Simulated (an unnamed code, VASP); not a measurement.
One calculation of AlCo, two programs

```xyz
2
Lattice="2.7938 0.0000 0.0000 0.0000 2.7938 0.0000 0.0000 0.0000 2.7938" Properties=species:S:1:pos:R:3 pbc="T T T"
Co    0.0000    0.0000    0.0000
Al    1.3969    1.3969    1.3969
```

Alike in both runs: functional LDA; k mesh 16 × 16 × 16; occupations fermi-dirac, width 0.05 eV; no spin polarisation.

The unnamed code relaxed the structure, and its values are those at the end. VASP's run is a single point on that final structure, the one shown.

```csv
,VASP,unnamed code
version,VASP 6.6.1,unnamed code
potentials or method,"VASP PAW LDA potentials, release 64 (Co, Al)","PAW with the unnamed code's default frozen-core files, scalar-relativistic"
plane-wave cutoff (eV),520,420
valence electrons in the cell,12,20
```

```csv
,VASP,unnamed code,unnamed code less VASP
pressure (GPa),0.4,0.0,-0.34
```

LDA's correlation is that of Perdew and Zunger in VASP and of Perdew and Wang (1992) in the unnamed code. VASP's potentials hold 12 valence electrons a cell and the unnamed code's 20, so a difference there can come from the potentials and not from the codes.

Run times:

|  | unnamed code | VASP |
| --- | --- | --- |
| wall time | 4.1 s | not given |
| run on | 3 threads | 1 core |
| processor | Arm Neoverse V1 | Intel Xeon Platinum 8488C (Sapphire Rapids) |
| launch command | `dft run input.yaml --threads 3 --pin off --max-ram 9216MiB --backend cpu --events-out ev --progress --plain --runs-dir out` | `mpirun -np 1 vasp_std > vasp.out` |

Each run was timed once on a host shared with other jobs, which can slow it. The unnamed code's time covers its whole relaxation, of 4 steps. The unnamed code was a development build. These times show the scale of the cost.
